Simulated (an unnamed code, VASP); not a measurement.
# Two plane-wave programs on Mo

```
Mo
1.0
    -1.56472    1.56472    1.56472
     1.56472   -1.56472    1.56472
     1.56472    1.56472   -1.56472
Mo
1
Direct
  0.00000 0.00000 0.00000
```

Alike in both runs: functional PBEsol; k mesh 18 × 18 × 18; occupations gaussian, width 0.1 eV; no spin polarisation.

The unnamed code relaxed the structure, and its values are those at the end. VASP's run is a single point on that final structure, the one shown.

|  | VASP | unnamed code |
| --- | --- | --- |
| version | VASP 6.6.1 | unnamed code |
| potentials or method | VASP PAW PBE potentials, release 64 (Mo_sv) | scalar-relativistic, plane waves, PAW |
| plane-wave cutoff (eV) | 500 | 420 |
| valence electrons in the cell | 14 | 14 |

The unnamed code gave:

* gap on the k mesh at the Fermi level (eV): none
* pressure (GPa): 0.0

Problem. Estimate VASP's values.

Solution. gap on the k mesh at the Fermi level (eV): none; pressure (GPa): 0.5.

VASP's potentials were made for PBE, not for PBEsol, and the unnamed code warns of the same on its side. A gap of «none» marks a metal or a gap that the smearing closes.

Time and hardware:

- unnamed code: 8.6 s of wall time on 4 threads of an AMD EPYC (Zen 3), started by `dft run input.yaml --threads 4 --pin off --max-ram 12288MiB --backend cpu --events-out ev --progress --plain --runs-dir out`.

Each run was timed once on a shared host, so it is rough. The unnamed code's time covers its whole relaxation, of 4 steps. The unnamed code was a development build.
